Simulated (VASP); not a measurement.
# AlH2 (P6/mmm) in VASP: further runs

The runs below take AlH2 through single point, with PBE.

Everything below comes from runs of VASP 6.6.1. Logs are shortened: lines on timing, memory, paths and dates and some standing lists are left out, and cuts for length are marked.

### 1 The cell of the first run

It takes space group P6/mmm (No. 191, hexagonal). The conventional cell has a = 2.958 Å, b = 2.958 Å, c = 2.843 Å, α = 90.00°, β = 90.00°, γ = 120.00°. Within 3.0 Å of Al (site symmetry 6/mmm) lie 12 H at 2.22 Å and 8 Al at 2.84 to 2.96 Å. Within 2.3 Å of H (site symmetry -6m2) lie 3 H at 1.71 Å and 6 Al at 2.22 Å.

The cell was generated, and may not be a known phase.

### 2 Single point, PBE

File INCAR:

```
SYSTEM = AlH2
PREC = Accurate ; ENCUT = 500
EDIFF = 1E-6 ; ISMEAR = 0
SIGMA = 0.1 ; LREAL = .False.
LASPH = .True. ; NELM = 120
ALGO = Normal ; ISIF = 2
LWAVE = .False. ; LCHARG = .False.
GGA = PE ; NBANDS = 10
GGA_COMPAT = .False.
```

File KPOINTS:

```
Automatic mesh
0
Gamma
  18 18 14
  0 0 0
```

File POSCAR:

```
AlH2
1.0
    2.9575470387      0.0000000000      0.0000000000
   -1.4787735194      2.5613108684      0.0000000000
    0.0000000000      0.0000000000      2.8430053417
Al H
1 2
Direct
    0.0000000000      0.0000000000      0.0000000000
    0.6666666667      0.3333333333      0.5000000000
    0.3333333333      0.6666666667      0.5000000000
```

Potentials or basis: VASP PAW PBE potentials, release 64 (Al, H).

Run with:

```bash
cat potpaw_PBE.64/Al/POTCAR potpaw_PBE.64/H/POTCAR > POTCAR
mpirun -np 1 vasp_std > vasp.out
```

OUTCAR:

```text
SYSTEM = AlH2
   PREC = Accurate
   ENCUT = 500
   EDIFF = 1E-6
   ISMEAR = 0
   LREAL = .False.
   LASPH = .True.
   NELM = 120
   ISIF = 2
   GGA = PE

 ion  position               nearest neighbor table
   1  0.000  0.000  0.000-
   2  0.667  0.333  0.500-
   3  0.333  0.667  0.500-

  LATTYP: Found a hexagonal cell.
 ALAT       =     2.9575470387
 C/A-ratio  =     0.9612713862

  Lattice vectors:

 A1 = (   2.9575470387,   0.0000000000,   0.0000000000)
 A2 = (  -1.4787735194,   2.5613108684,   0.0000000000)
 A3 = (   0.0000000000,   0.0000000000,   2.8430053417)

Analysis of symmetry for initial positions (statically):
=====================================================================
 Subroutine PRICEL returns:
 Original cell was already a primitive cell.

 Routine SETGRP: Setting up the symmetry group for a
 hexagonal supercell.

 Subroutine GETGRP returns: Found 24 space group operations
 (whereof 24 operations were pure point group operations)
 out of a pool of 24 trial point group operations.

The static configuration has the point symmetry D_6h.

Analysis of symmetry for dynamics (positions and initial velocities):
=====================================================================
 Subroutine PRICEL returns:
 Original cell was already a primitive cell.

 Routine SETGRP: Setting up the symmetry group for a
 hexagonal supercell.

 Subroutine GETGRP returns: Found 24 space group operations
 (whereof 24 operations were pure point group operations)
 out of a pool of 24 trial point group operations.

The dynamic configuration has the point symmetry D_6h.

 Subroutine INISYM returns: Found 24 space group operations
 (whereof 24 operations are pure point group operations),
 and found     1 'primitive' translations

----------------------------------------------------------------------------------------

                                     Primitive cell

  volume of cell :      21.5363

  direct lattice vectors                    reciprocal lattice vectors
     2.957547039  0.000000000  0.000000000     0.338118037  0.195212540  0.000000000
    -1.478773519  2.561310868  0.000000000     0.000000000  0.390425080  0.000000000
     0.000000000  0.000000000  2.843005342     0.000000000  0.000000000  0.351740458

  length of vectors
     2.957547039  2.957547039  2.843005342     0.390425080  0.390425080  0.351740458

  position of ions in fractional coordinates (direct lattice)
     0.000000000  0.000000000  0.000000000
     0.666666667  0.333333333  0.500000000
     0.333333333  0.666666667  0.500000000

  ion indices of the primitive-cell ions
   primitive index   ion index
                 1           1
                 2           2
                 3           3

----------------------------------------------------------------------------------------

 KPOINTS: Automatic mesh

Automatic generation of k-mesh.
 Grid dimensions read from file:
 generate k-points for:   18   18   14

 Generating k-lattice:

  Cartesian coordinates                     Fractional coordinates (reciprocal lattice)
     0.018784335  0.010845141  0.000000000     0.055555556  0.000000000  0.000000000
     0.000000000  0.021690282  0.000000000     0.000000000  0.055555556  0.000000000
     0.000000000  0.000000000  0.025124318     0.000000000  0.000000000  0.071428571

  Length of vectors
     0.021690282  0.021690282  0.025124318

  Shift w.r.t. Gamma in fractional coordinates (k-lattice)
     0.000000000  0.000000000  0.000000000

 Subroutine IBZKPT returns following result:
 ===========================================

 Found    296 irreducible k-points:

 Following reciprocal coordinates:
            Coordinates               Weight
  0.000000  0.000000  0.000000      1.000000
  0.055556 -0.000000  0.000000      6.000000
  0.111111 -0.000000  0.000000      6.000000
  0.166667  0.000000  0.000000      6.000000
  0.222222 -0.000000  0.000000      6.000000
  0.277778  0.000000  0.000000      6.000000
[... 16 lines left out ...]
  0.333333  0.111111  0.000000     12.000000
  0.388889  0.111111  0.000000     12.000000
 [... further k-points ...]
   k-points           NKPTS =    296   k-points in BZ     NKDIM =    296   number of bands    NBANDS=     10
   number of dos      NEDOS =    301   number of ions     NIONS =      3
   total plane-waves  NPLWV =  13824
   dimension x,y,z NGX =    24 NGY =   24 NGZ =   24
   dimension x,y,z NGXF=    48 NGYF=   48 NGZF=   48
   ions per type =               1   2
   NGX,Y,Z   is equivalent  to a cutoff of  13.49, 13.49, 14.03 a.u.
   NGXF,Y,Z  is equivalent  to a cutoff of  26.98, 26.98, 28.07 a.u.
 SYSTEM =  AlH2
   PREC   = accura    normal or accurate (medium, high low for compatibility)
   ISTART =      0    job   : 0-new  1-cont  2-samecut
   ICHARG =      2    charge: 1-file 2-atom 10-const
   ISPIN  =      1    spin polarized calculation?
   LNONCOLLINEAR =      F non collinear calculations
   LSORBIT =      F    spin-orbit coupling
   LASPH  =      T    aspherical Exc in radial PAW
   ENCUT  =  500.0 eV  36.75 Ry    6.06 a.u.   5.39  5.39  5.18*2*pi/ulx,y,z
   NELM   =    120;   NELMIN=  2; NELMDL= -5     # of ELM steps
   EDIFF  = 0.1E-05   stopping-criterion for ELM
   LREAL  =      F    real-space projection
   EDIFFG = 0.1E-04   stopping-criterion for IOM
   NSW    =      0    number of steps for IOM
   IBRION =     -1    ionic relax: 0-MD 1-quasi-New 2-CG
   NFREE  =      0    steps in history (QN), initial steepest desc. (CG)
   ISIF   =      2    stress and relaxation
   ISYM   =      2    0-nonsym 1-usesym 2-fastsym
   POTIM  = 0.5000    time-step for ionic-motion
   TEBEG  =    0.0;   TEEND  =   0.0 temperature during run
   PSTRESS=    0.0 pullay stress
   NELECT =       5.0000    total number of electrons
   NUPDOWN=      -1.0000    fix difference up-down
   EMIN   =  10.00;   EMAX   =-10.00  energy-range for DOS
   EFERMI =   0.00;   METHOD = LEGACY
   ISMEAR =     0;   SIGMA  =   0.10  broadening in eV -4-tet -1-fermi 0-gaus
   EFERMI_NEDOS =   21; number of points for ismear=-14 and -15
   IALGO  =     38    algorithm
   IMIX   =      4    mixing-type and parameters
     AMIX     =   0.40;   BMIX     =  1.00
     AMIX_MAG =   1.60;   BMIX_MAG =  1.00
  volume/ion in A,a.u.               =       7.18        48.44
  Fermi-wavevector in a.u.,A,eV,Ry     =   1.006177  1.901398 13.774425  1.012392
  Thomas-Fermi vector in A             =   2.138903
   LORBIT       =      0    0 simple, 1 ext, 2 COOP (PROOUT), +10 PAW based schemes
   GGA     = PE    functional components
   LHFCALC =     F    Hartree Fock is set to
   AEXX    =    0.0000 exact exchange contribution
   IVDW    =     0    specifies the selected vdW correction
   LEPSILON=     F    determine dielectric tensor
   LRPA    =     F    only Hartree local field effects (RPA)
 non-spin polarized calculation
 Gauss-broadening in eV      SIGMA  =   0.10
  energy-cutoff  :      500.00
  volume of cell :       21.54
 maximum number of plane-waves:       568
 NGX is ok and might be reduce to    24
   NGX = 11   NGY = 11   NGZ = 11

 number of electron       4.9999999 magnetization

 Free energy of the ion-electron system (eV)
  ---------------------------------------------------
  ext. energy  EPLUGINS =         0.00000000
  ---------------------------------------------------
  free energy    TOTEN  =        -8.54431022 eV

  energy without entropy =       -8.54153803  energy(sigma->0) =       -8.54292413

 E-fermi :   7.2282     XC(G=0): -10.5710

 val. band max:        7.2136123705   @ k =   0.4444   0.0556   0.4286
 cond. band min:       7.2341200691   @ k =   0.1667   0.1667   0.3571
 fundamental gap:      0.0205076987
 Fermi energy:         7.2281819026

 k-point     1 :       0.0000    0.0000    0.0000
  band No.  band energies     occupation
      1      -6.1970      2.00000
      2      11.1432      0.00000
      3      11.1902      0.00000
      4      12.7480      0.00000
      5      16.2940      0.00000
      6      16.3469      0.00000
      7      16.3469      0.00000
      8      16.6127      0.00000
      9      16.6127      0.00000
     10      29.2898      0.00000

 k-point     2 :       0.0556   -0.0000    0.0000
  band No.  band energies     occupation
      1      -6.1292      2.00000
      2      10.7803      0.00000
      3      11.2015      0.00000
      4      12.8097      0.00000
      5      14.6170      0.00000
      6      15.4101      0.00000
      7      16.7983      0.00000
      8      17.6742      0.00000
      9      18.3686      0.00000
     10      28.7949      0.00000

 k-point     3 :       0.1111   -0.0000    0.0000
  band No.  band energies     occupation
      1      -5.9252      2.00000
      2       9.7050      0.00000
      3      11.3676      0.00000
      4      12.9947      0.00000
      5      13.2141      0.00000
      6      14.4773      0.00000
      7      17.5379      0.00000
      8      18.9804      0.00000
      9      20.4272      0.00000
     10      27.6120      0.00000

 k-point     4 :       0.1667    0.0000    0.0000
  band No.  band energies     occupation
      1      -5.5860      2.00000
      2       8.2480      0.00000
      3      11.5397      0.00000
      4      12.2647      0.00000
      5      13.3034      0.00000
      6      13.6673      0.00000
      7      18.4054      0.00000
      8      20.4103      0.00000
      9      22.3965      0.00000
     10      26.1424      0.00000
[... 222 lines left out ...]
 k-point    22 :       0.2778    0.1111    0.0000
  band No.  band energies     occupation
      1      -3.5832      2.00000
      2       3.5957      2.00000
      3       7.7811      0.00000
      4      13.4959      0.00000
      5      14.5316      0.00000
      6      15.1565      0.00000
      7      18.9254      0.00000
      8      21.7380      0.00000
      9      23.3468      0.00000
     10      25.0975      0.00000

 k-point    23 :       0.3333    0.1111    0.0000
  band No.  band energies     occupation
      1      -2.7445      2.00000
      2       2.1999      2.00000
      3       7.3914      0.02101
      4      13.9870      0.00000
      5      14.4457      0.00000
      6      15.9590      0.00000
      7      18.4837      0.00000
      8      20.3702      0.00000
      9      24.3705      0.00000
     10      24.7720      0.00000

 k-point    24 :       0.3889    0.1111    0.0000
  band No.  band energies     occupation
      1      -1.8425      2.00000
      2       0.9539      2.00000
      3       7.1642      1.63466
      4      13.9674      0.00000
      5      14.9412      0.00000
      6      16.8823      0.00000
      7      17.8503      0.00000
      8      19.0998      0.00000
      9      24.5791      0.00000
     10      25.0500      0.00000

 [... further k-points ...]

------------------------ aborting loop because EDIFF is reached ----------------------------------------

  FORCE on cell =-STRESS in cart. coord.  units (eV):
  Direction    XX          YY          ZZ          XY          YZ          ZX
  --------------------------------------------------------------------------------------
  -------------------------------------------------------------------------------------
  Total       -0.0328050     -0.0328050     -0.0261774      0.0000000      0.0000000     -0.0000000
  in kB       -2.4405027     -2.4405027     -1.9474441      0.0000000      0.0000000     -0.0000000
  external PRESSURE =      -2.2761498 kB  Pullay stress =       0.0000000 kB

 VOLUME and BASIS-vectors are now :
 -----------------------------------------------------------------------------
  energy-cutoff  :      500.00
  volume of cell :       21.54
      direct lattice vectors                 reciprocal lattice vectors
     2.957547039  0.000000000  0.000000000     0.338118037  0.195212540  0.000000000
    -1.478773519  2.561310868  0.000000000     0.000000000  0.390425080  0.000000000
     0.000000000  0.000000000  2.843005342     0.000000000  0.000000000  0.351740458

 POSITION                                       TOTAL-FORCE (eV/Angst)
 -----------------------------------------------------------------------------------
      0.00000      0.00000      0.00000        -0.000000      0.000000      0.000000
      1.47877      0.85377      1.42150        -0.000000     -0.000000      0.000000
     -0.00000      1.70754      1.42150         0.000000      0.000000      0.000000
 -----------------------------------------------------------------------------------
    total drift:                                0.000000     -0.000000     -0.000000

  FREE ENERGIE OF THE ION-ELECTRON SYSTEM (eV)
  ---------------------------------------------------
  free  energy   TOTEN  =        -8.5443102184 eV

  energy  without entropy=       -8.5415380320  energy(sigma->0) =       -8.54292413
```

Run time: 27 s. Hardware: 1 thread of Intel Xeon 8481C, shared host; peak memory 0.18 GiB.

Results:

```yaml
Free_energy: -8.5443 eV
Pressure: -0.2 GPa
Band_gap_on_the_k_mesh: zero (an odd number of electrons rules out a gap without spin polarisation)
```

Levels at points of the mesh, in eV from the Fermi level:
| k point | band 1 | band 2 | band 3 | band 4 | band 5 |
| --- | --- | --- | --- | --- | --- |
| (0.00, 0.00, 0.00) | -13.43 | 3.92 | 3.96 | 5.52 | 9.07 |
| (0.50, 0.00, 0.00) | -8.67 | -7.14 | 2.19 | 4.20 | 7.88 |
| (0.00, 0.00, 0.50) | -10.37 | -6.91 | 5.21 | 10.30 | 12.77 |
| (0.50, 0.00, 0.50) | -5.99 | -4.06 | -1.97 | -0.82 | 4.42 |

Caveat: an odd number of electrons without spin polarisation forces a metal; a magnetic or distorted state may lie lower.

### 3 Single point, PBE

File INCAR:

```
PREC     = Accurate       # precision mode
ENCUT    = 500            # plane-wave cutoff, eV
EDIFF    = 1E-6           # SCF threshold, eV
ISMEAR   = 0              # smearing method
SIGMA    = 0.1            # smearing width, eV
LREAL    = False          # projectors in reciprocal space
LASPH    = True           # aspherical terms in the spheres
NELM     = 120            # most SCF steps
ALGO     = Normal         # electronic algorithm
ISIF     = 2              # what is computed and relaxed
LWAVE    = False          # write WAVECAR
LCHARG   = False          # write CHGCAR
GGA      = PE             # functional
NBANDS   = 10             # bands
GGA_COMPAT= False
```

File KPOINTS:

```
Automatic mesh
0
Gamma
  18 18 14
```

POSCAR is that of step 2.

Potentials or basis: VASP PAW PBE potentials, release 64 (Al, H).

Run with:

```bash
cat potpaw_PBE.64/Al/POTCAR potpaw_PBE.64/H/POTCAR > POTCAR
mpirun -np 1 vasp_std > vasp.out
```

It took 24 s on 1 thread of Intel Xeon (Emerald Rapids), shared host; peak memory 0.17 GiB.

It converged, with:

| Quantity | Value |
| --- | --- |
| Free energy | -8.5443 eV |
| Pressure | -0.2 GPa |
| Band gap on the k mesh | zero (an odd number of electrons rules out a gap without spin polarisation) |

Levels at points of the mesh, in eV from the Fermi level:
| k point | band 1 | band 2 | band 3 | band 4 | band 5 | band 6 | band 7 |
| --- | --- | --- | --- | --- | --- | --- | --- |
| (0.00, 0.00, 0.00) | -13.43 | 3.92 | 3.96 | 5.52 | 9.07 | 9.12 | 9.12 |
| (0.50, 0.00, 0.00) | -8.67 | -7.14 | 2.19 | 4.20 | 7.88 | 10.08 | 10.44 |
| (0.00, 0.00, 0.50) | -10.37 | -6.91 | 5.21 | 10.30 | 12.77 | 12.77 | 12.82 |
| (0.50, 0.00, 0.50) | -5.99 | -4.06 | -1.97 | -0.82 | 4.42 | 8.18 | 8.41 |

Caveat: an odd number of electrons without spin polarisation forces a metal; a magnetic or distorted state may lie lower.

The gap in the log of VASP goes by the Fermi energy; the results here count the filled bands.